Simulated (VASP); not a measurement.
The system is MgF2.

```
Mg F
1.0
     4.62202    0.00000    0.00000
     0.00000    4.62202    0.00000
     0.00000    0.00000    3.04611
Mg F
2 4
Direct
  0.50000 0.50000 0.50000
  0.00000 0.00000 0.00000
  0.69705 0.69705 0.00000
  0.80295 0.19705 0.50000
  0.30295 0.30295 0.00000
  0.19705 0.80295 0.50000
```

Base run:

| Item | Value |
| --- | --- |
| Program | VASP 6.6.1 |
| Functional | PBE |
| Potentials or basis | VASP PAW PBE potentials, release 64 (Mg, F) |
| Cutoff | 600 eV |
| k mesh | 6 × 6 × 8 |
| Occupations | fermi-dirac, width 0.02 eV |
| Spin | no spin polarisation |

Its results: band gap on the k mesh 7.12 eV; pressure 3.9 GPa; largest force 0.026 eV/Å.

Question: The run is repeated on the same cell with these changes: functional from PBE to r2SCAN; cutoff from 600 eV to 660 eV; occupations from fermi-dirac, width 0.02 eV to gaussian, width 0.01 eV. What comes out?

Answer: Band gap on the k mesh 8.03 eV; pressure -1.5 GPa; largest force 0.007 eV/Å.

Caveats: the cell stands under pressure (at least some runs); the PAW data sets were made with another functional, which shifts forces and pressure a little (at least some runs).

A k mesh can miss the band edges.

Wall times with 6 atoms in the input: PBE single point, 45 s; r2SCAN single point, 5.1 min. They ran on one MPI rank of Intel Xeon Platinum 8488C (Sapphire Rapids). Launch command: `mpirun -np 1 vasp_std > vasp.out`. The times give a sense of scale, and aren't a controlled comparison. The hosts were shared with other jobs, which can slow a run.
